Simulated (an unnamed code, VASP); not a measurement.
**Si48H18O in VASP and in the unnamed code**

```
Si H O
1.0
     7.68059    7.68059    0.00000
    -7.68059    7.68059    0.00000
     0.00000    0.00000   23.42765
Si H O
48 18 1
Direct
  0.68596 0.31326 0.40967
  0.81484 0.68184 0.40975
  0.05042 0.95004 0.42916
  0.31783 0.18480 0.40965
  0.96271 0.53928 0.43868
  0.20901 0.79173 0.42772
  0.45979 0.03525 0.43883
  0.54030 0.45974 0.43925
  0.87497 0.38928 0.37728
  0.88422 0.87196 0.37615
  0.12794 0.11573 0.37569
  0.38850 0.37580 0.37778
  0.11455 0.62868 0.37797
  0.37039 0.88589 0.37652
  0.61025 0.12380 0.37778
  0.62391 0.61152 0.37754
  0.99904 0.25139 0.32392
  0.00403 0.74973 0.31279
  0.25017 0.99721 0.31183
  0.49927 0.24953 0.31259
  0.24925 0.50028 0.32504
  0.49972 0.75079 0.32468
  0.74861 0.00059 0.32411
  0.74984 0.50085 0.31234
  0.87309 0.12661 0.26458
  0.87764 0.62500 0.25721
  0.12391 0.87590 0.25547
  0.37548 0.12317 0.25667
  0.12682 0.37384 0.26449
  0.37344 0.62638 0.26504
  0.62648 0.87307 0.26439
  0.62296 0.37661 0.25664
  0.75079 0.24910 0.20257
  0.74943 0.75098 0.20260
  0.99591 0.00392 0.20249
  0.24883 0.25110 0.20250
  0.00350 0.49692 0.20281
  0.25185 0.74812 0.20225
  0.50331 0.99637 0.20272
  0.49581 0.50401 0.20272
  0.87500 0.37500 0.14551
  0.87500 0.87500 0.14551
  0.12500 0.12500 0.14551
  0.37500 0.37500 0.14551
  0.12500 0.62500 0.14551
  0.37500 0.87500 0.14551
  0.62500 0.12500 0.14551
  0.62500 0.62500 0.14551
  0.95163 0.29837 0.10671
  0.79837 0.45163 0.10671
  0.95163 0.79837 0.10671
  0.79837 0.95163 0.10671
  0.20163 0.04837 0.10671
  0.04837 0.20163 0.10671
  0.45163 0.29837 0.10671
  0.29837 0.45163 0.10671
  0.20163 0.54837 0.10671
  0.04837 0.70163 0.10671
  0.45163 0.79837 0.10671
  0.29837 0.95163 0.10671
  0.70163 0.04837 0.10671
  0.54837 0.20163 0.10671
  0.70163 0.54837 0.10671
  0.54837 0.70163 0.10671
  0.30591 0.80272 0.51278
  0.01381 0.98782 0.48846
  0.24871 0.74769 0.49376
```

Alike in both runs: task single point; functional RPBE; k mesh 1 × 1 × 1; occupations gaussian, width 0.03 eV; no spin polarisation.

```csv
,VASP,unnamed code
version,VASP 6.6.1,unnamed code
potentials or method,"VASP PAW PBE potentials, release 64 (Si, H, O)","scalar-relativistic, plane waves, PAW"
plane-wave cutoff (eV),520,420
valence electrons in the cell,216,216
```

The unnamed code gave:

| Property | Result |
| --- | --- |
| rms of the force components (eV/Å) | 0.129 |

Problem. What did VASP give for the same quantities?

Solution. rms of the force components (eV/Å): 0.132.

VASP's potentials were made for PBE, not for RPBE.

Time and hardware:

- unnamed code: 5.1 s of wall time on 1 NVIDIA H100 GPU, with 4 threads of an AMD EPYC 7R13 (Zen 3).

Each time is that of a single run on a shared host, so it is rough. A run may also have computed things that aren't shown. The unnamed code was a development build.
